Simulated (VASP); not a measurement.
# WSeS in VASP: notebook, part 2 of 2

VASP 6.6.1. The steps go on from the part before.

## (3) Single point, HSE06

This run uses another cell than the first one, of 94.44 Å³/atom, 1.016 times its volume.

POSCAR

```
WSeS
1.0
    3.2467161899      0.0000000000      0.0000000000
   -1.6233580950      2.8117386993      0.0000000000
    0.0000000000      0.0000000000     31.0351730800
W S Se
1 1 1
Direct
    0.3333333333      0.6666666667      0.2918038815
    0.6666666667      0.3333333333      0.3409670598
    0.6666666667      0.3333333333      0.2372097072
```

INCAR.step1

```
SYSTEM = WSeS
ALGO = Normal
DIPOL = 0.5 0.5 0.290
EDIFF = 1E-5
ENCUT = 400
GGA = PE
GGA_COMPAT = .False.
IDIPOL = 3
ISIF = 2
ISMEAR = 0
LASPH = .True.
LCHARG = .False.
LDIPOL = .True.
LREAL = .False.
LWAVE = .True.
NBANDS = 20
NELM = 120
NELMDL = -8
PREC = Accurate
SIGMA = 0.01
```

INCAR.step2

```
SYSTEM = WSeS
ALGO = Normal
DIPOL = 0.5 0.5 0.290
EDIFF = 1E-6
ENCUT = 400
GGA = PE
GGA_COMPAT = .False.
HFSCREEN = 0.2079
IDIPOL = 3
ISIF = 2
ISMEAR = 0
ISTART = 1
LASPH = .True.
LCHARG = .False.
LDIPOL = .True.
LHFCALC = .True.
LREAL = .False.
LWAVE = .False.
NBANDS = 20
NELM = 120
PREC = Accurate
PRECFOCK = Normal
SIGMA = 0.01
```

KPOINTS

```
k-points
0
Gamma
  6 6 1
  0 0 0
```

Potentials or basis: VASP PAW PBE potentials, release 64 (W_sv, S, Se).

Command:

```console
$ cat potpaw_PBE.64/W_sv/POTCAR potpaw_PBE.64/S/POTCAR potpaw_PBE.64/Se/POTCAR > POTCAR
$ cp INCAR.step1 INCAR
$ mpirun -np 1 vasp_std > vasp.out
$ cp INCAR.step2 INCAR
$ mpirun -np 1 vasp_std > vasp.out
```

OUTCAR:

```text
SYSTEM = WSeS
   EDIFF = 1E-6
   ENCUT = 400
   GGA = PE
   HFSCREEN = 0.2079
   ISIF = 2
   ISMEAR = 0
   ISTART = 1
   LASPH = .True.
   LHFCALC = .True.
   LREAL = .False.
   NELM = 120
   PREC = Accurate
   PRECFOCK = Normal

 ion  position               nearest neighbor table
   1  0.333  0.667  0.292-   2 2.42   2 2.42   2 2.42   3 2.53   3 2.53   3 2.53
   2  0.667  0.333  0.341-   1 2.42   1 2.42   1 2.42
   3  0.667  0.333  0.237-   1 2.53   1 2.53   1 2.53

  LATTYP: Found a hexagonal cell.
 ALAT       =     3.2467161899
 C/A-ratio  =     9.5589424097

  Lattice vectors:

 A1 = (   3.2467161899,   0.0000000000,   0.0000000000)
 A2 = (  -1.6233580950,   2.8117386993,   0.0000000000)
 A3 = (   0.0000000000,   0.0000000000,  31.0351730800)

Analysis of symmetry for initial positions (statically):
=====================================================================
 Subroutine PRICEL returns:
 Original cell was already a primitive cell.

 Routine SETGRP: Setting up the symmetry group for a
 hexagonal supercell.

 Subroutine GETGRP returns: Found  6 space group operations
 (whereof  6 operations were pure point group operations)
 out of a pool of 24 trial point group operations.

The static configuration has the point symmetry C_3v.

Analysis of symmetry for dynamics (positions and initial velocities):
=====================================================================
 Subroutine PRICEL returns:
 Original cell was already a primitive cell.

 Routine SETGRP: Setting up the symmetry group for a
 hexagonal supercell.

 Subroutine GETGRP returns: Found  6 space group operations
 (whereof  6 operations were pure point group operations)
 out of a pool of 24 trial point group operations.

The dynamic configuration has the point symmetry C_3v.

 Subroutine INISYM returns: Found  6 space group operations
 (whereof  6 operations are pure point group operations),
 and found     1 'primitive' translations

----------------------------------------------------------------------------------------

                                     Primitive cell

  volume of cell :     283.3175

  direct lattice vectors                    reciprocal lattice vectors
     3.246716190  0.000000000  0.000000000     0.308003515  0.177825913  0.000000000
    -1.623358095  2.811738699  0.000000000     0.000000000  0.355651825  0.000000000
     0.000000000  0.000000000 31.035173080     0.000000000  0.000000000  0.032221505

  length of vectors
     3.246716190  3.246716190 31.035173080     0.355651825  0.355651825  0.032221505

  position of ions in fractional coordinates (direct lattice)
     0.333333333  0.666666667  0.291803882
     0.666666667  0.333333333  0.340967060
     0.666666667  0.333333333  0.237209707

  ion indices of the primitive-cell ions
   primitive index   ion index
                 1           1
                 2           2
                 3           3

----------------------------------------------------------------------------------------

[... 33 lines left out ...]
   k-points           NKPTS =      7   k-points in BZ     NKDIM =     36   number of bands    NBANDS=     20
   number of dos      NEDOS =    301   number of ions     NIONS =      3
   total plane-waves  NPLWV = 120960
   dimension x,y,z NGX =    24 NGY =   24 NGZ =  210
   dimension x,y,z NGXF=    48 NGYF=   48 NGZF=  420
   ions per type =               1   1   1
   NGX,Y,Z   is equivalent  to a cutoff of  12.29, 12.29, 11.25 a.u.
   NGXF,Y,Z  is equivalent  to a cutoff of  24.58, 24.58, 22.50 a.u.
 SYSTEM =  WSeS
   PREC   = accura    normal or accurate (medium, high low for compatibility)
   ISTART =      1    job   : 0-new  1-cont  2-samecut
   ICHARG =      0    charge: 1-file 2-atom 10-const
   ISPIN  =      1    spin polarized calculation?
   LNONCOLLINEAR =      F non collinear calculations
   LSORBIT =      F    spin-orbit coupling
   LASPH  =      T    aspherical Exc in radial PAW
   ENCUT  =  400.0 eV  29.40 Ry    5.42 a.u.   5.29  5.29 50.61*2*pi/ulx,y,z
   NELM   =    120;   NELMIN=  2; NELMDL=  0     # of ELM steps
   EDIFF  = 0.1E-05   stopping-criterion for ELM
   LREAL  =      F    real-space projection
   EDIFFG = 0.1E-04   stopping-criterion for IOM
   NSW    =      0    number of steps for IOM
   IBRION =     -1    ionic relax: 0-MD 1-quasi-New 2-CG
   NFREE  =      0    steps in history (QN), initial steepest desc. (CG)
   ISIF   =      2    stress and relaxation
   ISYM   =      3    0-nonsym 1-usesym 2-fastsym
   POTIM  = 0.5000    time-step for ionic-motion
   TEBEG  =    0.0;   TEEND  =   0.0 temperature during run
   PSTRESS=    0.0 pullay stress
   NELECT =      26.0000    total number of electrons
   NUPDOWN=      -1.0000    fix difference up-down
   EMIN   =  10.00;   EMAX   =-10.00  energy-range for DOS
   EFERMI =   0.00;   METHOD = LEGACY
   ISMEAR =     0;   SIGMA  =   0.01  broadening in eV -4-tet -1-fermi 0-gaus
   EFERMI_NEDOS =   21; number of points for ismear=-14 and -15
   IALGO  =     38    algorithm
   IMIX   =      1    mixing-type and parameters
     AMIX     =   0.40;   BMIX     =  1.00
     AMIX_MAG =   1.60;   BMIX_MAG =  1.00
  volume/ion in A,a.u.               =      94.44       637.31
  Fermi-wavevector in a.u.,A,eV,Ry     =   0.738428  1.395426  7.418928  0.545276
  Thomas-Fermi vector in A             =   1.832348
   LORBIT       =      0    0 simple, 1 ext, 2 COOP (PROOUT), +10 PAW based schemes
   GGA     = PE    functional components
   LHFCALC =     T    Hartree Fock is set to
   PRECFOCK=normal    Normal, Fast or Accurate (Low or Medium for compatibility)
   ENCUT4O =  -1.0   cutoff for four orbital integrals eV
   NKREDX  =     1    reduce k-point grid by
   NKREDY  =     1    reduce k-point grid by
   NKREDZ  =     1    reduce k-point grid by
   AEXX    =    0.2500 exact exchange contribution
   HFSCREEN=    0.2079 screening length (either q_TF or 0.3 A-1)
   HFSCREENC=   0.2079 screening length for correlation (either q_TF or 0.3 A-1)
   ENCUTFOCK=  -1.0 apply spherical cutoff to Coloumb kernel
   IVDW    =     0    specifies the selected vdW correction
   LEPSILON=     F    determine dielectric tensor
   LRPA    =     F    only Hartree local field effects (RPA)
 non-spin polarized calculation
 Gauss-broadening in eV      SIGMA  =   0.01
  energy-cutoff  :      400.00
  volume of cell :      283.32
 maximum number of plane-waves:      5183
 NGX is ok and might be reduce to    24
  NGX = 16; NGY = 16; NGZ =160

 number of electron      26.0000003 magnetization

 dipolmoment           0.000000      0.000000      0.034760 electrons x Angstroem

 Free energy of the ion-electron system (eV)
  ---------------------------------------------------
  ext. energy  EPLUGINS =         0.00000000
  ---------------------------------------------------
  free energy    TOTEN  =       -26.90956516 eV

  energy without entropy =      -26.90956516  energy(sigma->0) =      -26.90956516

 E-fermi :  -3.2304     XC(G=0):  -2.0824

 val. band max:       -3.4479402226   @ k =   0.3333   0.3333   0.0000
 cond. band min:      -1.3006630956   @ k =   0.3333   0.3333   0.0000
 fundamental gap:      2.1472771270
 Fermi energy:        -3.2303608864

 k-point     1 :       0.0000    0.0000    0.0000
  band No.  band energies     occupation
      1     -81.4915      2.00000
      2     -44.2691      2.00000
      3     -44.1016      2.00000
      4     -44.1016      2.00000
      5     -19.8258      2.00000
      6     -18.1620      2.00000
[... 150 lines left out ...]
     19       4.1358      0.00000
     20       6.4836      0.00000

------------------------ aborting loop because EDIFF is reached ----------------------------------------

 vacuum level on the upper side and lower side of the slab       (xc-potential included)         0.337        -0.339

  FORCE on cell =-STRESS in cart. coord.  units (eV):
  Direction    XX          YY          ZZ          XY          YZ          ZX
  --------------------------------------------------------------------------------------
  -------------------------------------------------------------------------------------
  Total       -1.1320349     -1.1320349     -0.7726213      0.0000000      0.0000000      0.0000000
  in kB       -6.4017237     -6.4017237     -4.3692186      0.0000000      0.0000000      0.0000000
  external PRESSURE =      -5.7242220 kB  Pullay stress =       0.0000000 kB

 VOLUME and BASIS-vectors are now :
 -----------------------------------------------------------------------------
  energy-cutoff  :      400.00
  volume of cell :      283.32
      direct lattice vectors                 reciprocal lattice vectors
     3.246716190  0.000000000  0.000000000     0.308003515  0.177825913  0.000000000
    -1.623358095  2.811738699  0.000000000     0.000000000  0.355651825  0.000000000
     0.000000000  0.000000000 31.035173080     0.000000000  0.000000000  0.032221505

 POSITION                                       TOTAL-FORCE (eV/Angst)
 -----------------------------------------------------------------------------------
     -0.00000      1.87449      9.05618         0.000000     -0.000000      0.007400
      1.62336      0.93725     10.58197        -0.000000      0.000000     -0.233394
      1.62336      0.93725      7.36184         0.000000     -0.000000      0.225995
 -----------------------------------------------------------------------------------
    total drift:                               -0.000004      0.000002      0.000360

  FREE ENERGIE OF THE ION-ELECTRON SYSTEM (eV)
  ---------------------------------------------------
  free  energy   TOTEN  =       -26.9095651642 eV

  energy  without entropy=      -26.9095651642  energy(sigma->0) =      -26.90956516

 vacuum level on the upper side and lower side of the slab         2.712         2.023
```

It took 20 min on 1 thread of AMD EPYC 7R13 (Zen 3), shared host; peak memory 0.45 GiB.

What came out:

```yaml
Free_energy: -26.9096 eV
Largest_force: 0.233 eV/Å
Band_gap_on_the_k_mesh: 2.15 eV, direct
```

Forces in eV/Å, atoms in the order of the input:
```
W    0.000  0.000  0.007
S    0.000  0.000 -0.233
Se   0.000  0.000  0.226
```

Levels at points of the mesh, in eV from the valence-band top:
```csv
k point,band 10,band 11,band 12,band 13,band 14,band 15,band 16,band 17
"(0.00, 0.00, 0.00)",-2.52,-1.52,-1.52,-0.06,3.62,3.62,3.87,3.87
"(0.50, 0.00, 0.00)",-3.70,-2.46,-1.29,-1.11,3.27,3.67,4.66,5.50
```

Caveat: the PAW data sets were made with another functional, which shifts forces and pressure a little; spin-orbit coupling is left out, which moves the levels of the heavy elements.
